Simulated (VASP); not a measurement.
# Ir (Fm-3m) in VASP: single point with LDA

Aim: the single point of Ir with LDA.

Everything below comes from runs of VASP 6.6.1. Logs are shortened: lines on timing, memory, paths and dates and some standing lists are left out, and cuts for length are marked.

## 1. The cell of the first run

It takes space group Fm-3m (No. 225, cubic). The conventional cell has a = 3.811 Å, b = 3.811 Å, c = 3.811 Å, α = 90.00°, β = 90.00°, γ = 90.00°. Within 3.6 Å of Ir (site symmetry m-3m) lie 12 Ir at 2.69 Å.

## 2. Single point, LDA

INCAR

```
SYSTEM = Ir
PREC = Accurate
ENCUT = 500
EDIFF = 1E-6
ISMEAR = -1
SIGMA = 0.05
LREAL = .False.
LASPH = .True.
NELM = 120
ALGO = Normal
ISIF = 2
LWAVE = .False.
LCHARG = .False.
GGA = CA
NBANDS = 10
GGA_COMPAT = .False.
```

KPOINTS

```
Automatic mesh
0
Gamma
  23 23 23
  0 0 0
```

POSCAR

```
Ir
1.0
    0.0000000000      1.9053930143      1.9053930143
    1.9053930143      0.0000000000      1.9053930143
    1.9053930143      1.9053930143      0.0000000000
Ir
1
Direct
    0.0000000000      0.0000000000      0.0000000000
```

Potentials or basis: VASP PAW LDA potentials, release 64 (Ir).

Launch:

```bash
> cat potpaw_LDA.64/Ir/POTCAR > POTCAR
> mpirun -np 1 vasp_std > vasp.out
```

OUTCAR:

```text
SYSTEM = Ir
   PREC = Accurate
   ENCUT = 500
   EDIFF = 1E-6
   ISMEAR = -1
   LREAL = .False.
   LASPH = .True.
   NELM = 120
   ISIF = 2
   GGA = CA

 ion  position               nearest neighbor table
   1  0.000  0.000  0.000-

  LATTYP: Found a face centered cubic cell.
 ALAT       =     3.8107860286

  Lattice vectors:

 A1 = (   0.0000000000,   1.9053930143,   1.9053930143)
 A2 = (   1.9053930143,   0.0000000000,   1.9053930143)
 A3 = (   1.9053930143,   1.9053930143,   0.0000000000)

Analysis of symmetry for initial positions (statically):
=====================================================================
 Subroutine PRICEL returns:
 Original cell was already a primitive cell.

 Routine SETGRP: Setting up the symmetry group for a
 face centered cubic supercell.

 Subroutine GETGRP returns: Found 48 space group operations
 (whereof 48 operations were pure point group operations)
 out of a pool of 48 trial point group operations.

The static configuration has the point symmetry O_h .

Analysis of symmetry for dynamics (positions and initial velocities):
=====================================================================
 Subroutine PRICEL returns:
 Original cell was already a primitive cell.

 Routine SETGRP: Setting up the symmetry group for a
 face centered cubic supercell.

 Subroutine GETGRP returns: Found 48 space group operations
 (whereof 48 operations were pure point group operations)
 out of a pool of 48 trial point group operations.

The dynamic configuration has the point symmetry O_h .

 Subroutine INISYM returns: Found 48 space group operations
 (whereof 48 operations are pure point group operations),
 and found     1 'primitive' translations

----------------------------------------------------------------------------------------

                                     Primitive cell

  volume of cell :      13.8351

  direct lattice vectors                    reciprocal lattice vectors
     0.000000000  1.905393014  1.905393014    -0.262413054  0.262413054  0.262413054
     1.905393014  0.000000000  1.905393014     0.262413054 -0.262413054  0.262413054
     1.905393014  1.905393014  0.000000000     0.262413054  0.262413054 -0.262413054

  length of vectors
     2.694632642  2.694632642  2.694632642     0.454512742  0.454512742  0.454512742

  position of ions in fractional coordinates (direct lattice)
     0.000000000  0.000000000  0.000000000

  ion indices of the primitive-cell ions
   primitive index   ion index
                 1           1

----------------------------------------------------------------------------------------

 KPOINTS: Automatic mesh

Automatic generation of k-mesh.
 Grid dimensions read from file:
 generate k-points for:   23   23   23

 Generating k-lattice:

  Cartesian coordinates                     Fractional coordinates (reciprocal lattice)
    -0.011409263  0.011409263  0.011409263     0.043478261  0.000000000  0.000000000
     0.011409263 -0.011409263  0.011409263     0.000000000  0.043478261  0.000000000
     0.011409263  0.011409263 -0.011409263     0.000000000  0.000000000  0.043478261

  Length of vectors
     0.019761424  0.019761424  0.019761424

  Shift w.r.t. Gamma in fractional coordinates (k-lattice)
     0.000000000  0.000000000  0.000000000

 Subroutine IBZKPT returns following result:
 ===========================================

 Found    364 irreducible k-points:

 Following reciprocal coordinates:
            Coordinates               Weight
  0.000000  0.000000  0.000000      1.000000
  0.043478  0.000000  0.000000      8.000000
  0.086957  0.000000  0.000000      8.000000
  0.130435  0.000000  0.000000      8.000000
  0.173913  0.000000  0.000000      8.000000
  0.217391  0.000000  0.000000      8.000000
[... 16 lines left out ...]
  0.478261  0.043478  0.000000     24.000000
 -0.478261  0.043478  0.000000     24.000000
 [... further k-points ...]
   k-points           NKPTS =    364   k-points in BZ     NKDIM =    364   number of bands    NBANDS=     10
   number of dos      NEDOS =    301   number of ions     NIONS =      1
   total plane-waves  NPLWV =   8000
   dimension x,y,z NGX =    20 NGY =   20 NGZ =   20
   dimension x,y,z NGXF=    40 NGYF=   40 NGZF=   40
   ions per type =               1
   NGX,Y,Z   is equivalent  to a cutoff of  12.34, 12.34, 12.34 a.u.
   NGXF,Y,Z  is equivalent  to a cutoff of  24.68, 24.68, 24.68 a.u.
 SYSTEM =  Ir
   PREC   = accura    normal or accurate (medium, high low for compatibility)
   ISTART =      0    job   : 0-new  1-cont  2-samecut
   ICHARG =      2    charge: 1-file 2-atom 10-const
   ISPIN  =      1    spin polarized calculation?
   LNONCOLLINEAR =      F non collinear calculations
   LSORBIT =      F    spin-orbit coupling
   LASPH  =      T    aspherical Exc in radial PAW
   ENCUT  =  500.0 eV  36.75 Ry    6.06 a.u.   4.91  4.91  4.91*2*pi/ulx,y,z
   NELM   =    120;   NELMIN=  2; NELMDL= -5     # of ELM steps
   EDIFF  = 0.1E-05   stopping-criterion for ELM
   LREAL  =      F    real-space projection
   EDIFFG = 0.1E-04   stopping-criterion for IOM
   NSW    =      0    number of steps for IOM
   IBRION =     -1    ionic relax: 0-MD 1-quasi-New 2-CG
   NFREE  =      0    steps in history (QN), initial steepest desc. (CG)
   ISIF   =      2    stress and relaxation
   ISYM   =      2    0-nonsym 1-usesym 2-fastsym
   POTIM  = 0.5000    time-step for ionic-motion
   TEBEG  =    0.0;   TEEND  =   0.0 temperature during run
   PSTRESS=    0.0 pullay stress
   NELECT =       9.0000    total number of electrons
   NUPDOWN=      -1.0000    fix difference up-down
   EMIN   =  10.00;   EMAX   =-10.00  energy-range for DOS
   EFERMI =   0.00;   METHOD = LEGACY
   ISMEAR =    -1;   SIGMA  =   0.05  broadening in eV -4-tet -1-fermi 0-gaus
   EFERMI_NEDOS =   21; number of points for ismear=-14 and -15
   IALGO  =     38    algorithm
   IMIX   =      4    mixing-type and parameters
     AMIX     =   0.40;   BMIX     =  1.00
     AMIX_MAG =   1.60;   BMIX_MAG =  1.00
  volume/ion in A,a.u.               =      13.84        93.36
  Fermi-wavevector in a.u.,A,eV,Ry     =   1.418495  2.680567 27.376659  2.012128
  Thomas-Fermi vector in A             =   2.539614
   LORBIT       =      0    0 simple, 1 ext, 2 COOP (PROOUT), +10 PAW based schemes
   GGA     = CA    functional components
   LHFCALC =     F    Hartree Fock is set to
   AEXX    =    0.0000 exact exchange contribution
   IVDW    =     0    specifies the selected vdW correction
   LEPSILON=     F    determine dielectric tensor
   LRPA    =     F    only Hartree local field effects (RPA)
 non-spin polarized calculation
  energy-cutoff  :      500.00
  volume of cell :       13.84
 maximum number of plane-waves:       362
   NGX =  9   NGY =  9   NGZ =  9

 number of electron       9.0000001 magnetization

 Free energy of the ion-electron system (eV)
  ---------------------------------------------------
  ext. energy  EPLUGINS =         0.00000000
  ---------------------------------------------------
  free energy    TOTEN  =       -10.33070407 eV

  energy without entropy =      -10.32452266  energy(sigma->0) =      -10.32761336

 E-fermi :  10.6802     XC(G=0): -14.2689

 val. band max:       10.6682607801   @ k =  -0.3043   0.3478   0.0435
 cond. band min:      10.6860361840   @ k =  -0.2609   0.3043   0.1304
 fundamental gap:      0.0177754039
 Fermi energy:        10.6801671095

 k-point     1 :       0.0000    0.0000    0.0000
  band No.  band energies     occupation
      1      -0.6390      2.00000
      2       6.6537      2.00000
      3       6.6537      2.00000
      4       6.6537      2.00000
      5       9.4782      2.00000
      6       9.4782      2.00000
      7      25.0044      0.00000
      8      30.6777      0.00000
      9      30.6777      0.00000
     10      30.6777      0.00000

 k-point     2 :       0.0435    0.0000    0.0000
  band No.  band energies     occupation
      1      -0.5522      2.00000
      2       6.6063      2.00000
      3       6.6923      2.00000
      4       6.6923      2.00000
      5       9.4523      2.00000
      6       9.4523      2.00000
      7      25.1574      0.00000
      8      30.1971      0.00000
      9      30.8224      0.00000
     10      30.8224      0.00000

 k-point     3 :       0.0870    0.0000    0.0000
  band No.  band energies     occupation
      1      -0.2975      2.00000
      2       6.4768      2.00000
      3       6.7994      2.00000
      4       6.7994      2.00000
      5       9.3868      2.00000
      6       9.3868      2.00000
      7      25.5938      0.00000
      8      29.1462      0.00000
      9      31.2483      0.00000
     10      31.2483      0.00000

 k-point     4 :       0.1304    0.0000    0.0000
  band No.  band energies     occupation
      1       0.1072      2.00000
      2       6.3022      2.00000
      3       6.9469      2.00000
      4       6.9469      2.00000
      5       9.3201      2.00000
      6       9.3201      2.00000
      7      26.2334      0.00000
      8      27.9584      0.00000
      9      31.9318      0.00000
     10      31.9318      0.00000
[... 222 lines left out ...]
 k-point    22 :       0.4348    0.0435    0.0000
  band No.  band energies     occupation
      1       2.4375      2.00000
      2       6.5636      2.00000
      3       6.7219      2.00000
      4       8.6746      2.00000
      5      11.4656      0.00000
      6      11.4801      0.00000
      7      19.4554      0.00000
      8      25.0830      0.00000
      9      30.9509      0.00000
     10      31.5290      0.00000

 k-point    23 :       0.4783    0.0435    0.0000
  band No.  band energies     occupation
      1       2.4286      2.00000
      2       6.4998      2.00000
      3       6.6464      2.00000
      4       9.3424      2.00000
      5      11.6413      0.00000
      6      11.9053      0.00000
      7      18.4623      0.00000
      8      24.7785      0.00000
      9      30.5858      0.00000
     10      30.7869      0.00000

 k-point    24 :      -0.4783    0.0435    0.0000
  band No.  band energies     occupation
      1       2.4249      2.00000
      2       6.4905      2.00000
      3       6.6197      2.00000
      4       9.5475      2.00000
      5      11.6077      0.00000
      6      12.0960      0.00000
      7      18.1754      0.00000
      8      24.7041      0.00000
      9      30.4417      0.00000
     10      30.6473      0.00000

 [... further k-points ...]

------------------------ aborting loop because EDIFF is reached ----------------------------------------

  FORCE on cell =-STRESS in cart. coord.  units (eV):
  Direction    XX          YY          ZZ          XY          YZ          ZX
  --------------------------------------------------------------------------------------
  -------------------------------------------------------------------------------------
  Total        0.2263870      0.2263870      0.2263870      0.0000000     -0.0000000     -0.0000000
  in kB       26.2167149     26.2167149     26.2167149      0.0000000     -0.0000000     -0.0000000
  external PRESSURE =      26.2167149 kB  Pullay stress =       0.0000000 kB

 VOLUME and BASIS-vectors are now :
 -----------------------------------------------------------------------------
  energy-cutoff  :      500.00
  volume of cell :       13.84
      direct lattice vectors                 reciprocal lattice vectors
     0.000000000  1.905393014  1.905393014    -0.262413054  0.262413054  0.262413054
     1.905393014  0.000000000  1.905393014     0.262413054 -0.262413054  0.262413054
     1.905393014  1.905393014  0.000000000     0.262413054  0.262413054 -0.262413054

 POSITION                                       TOTAL-FORCE (eV/Angst)
 -----------------------------------------------------------------------------------
      0.00000      0.00000      0.00000        -0.000000     -0.000000     -0.000000
 -----------------------------------------------------------------------------------
    total drift:                                0.000000     -0.000000     -0.000000

  FREE ENERGIE OF THE ION-ELECTRON SYSTEM (eV)
  ---------------------------------------------------
  free  energy   TOTEN  =       -10.3307040660 eV

  energy  without entropy=      -10.3245226600  energy(sigma->0) =      -10.32761336
```

Wall time 31 s (1 thread of Intel Xeon 8481C, shared host); peak memory 0.17 GiB.

Results:

| Property | Result |
| --- | --- |
| Free energy | -10.3307 eV |
| Pressure | 2.6 GPa |
| Band gap on the k mesh | zero (an odd number of electrons rules out a gap without spin polarisation) |

Caveat: spin-orbit coupling is left out, which moves the levels of the heavy elements.
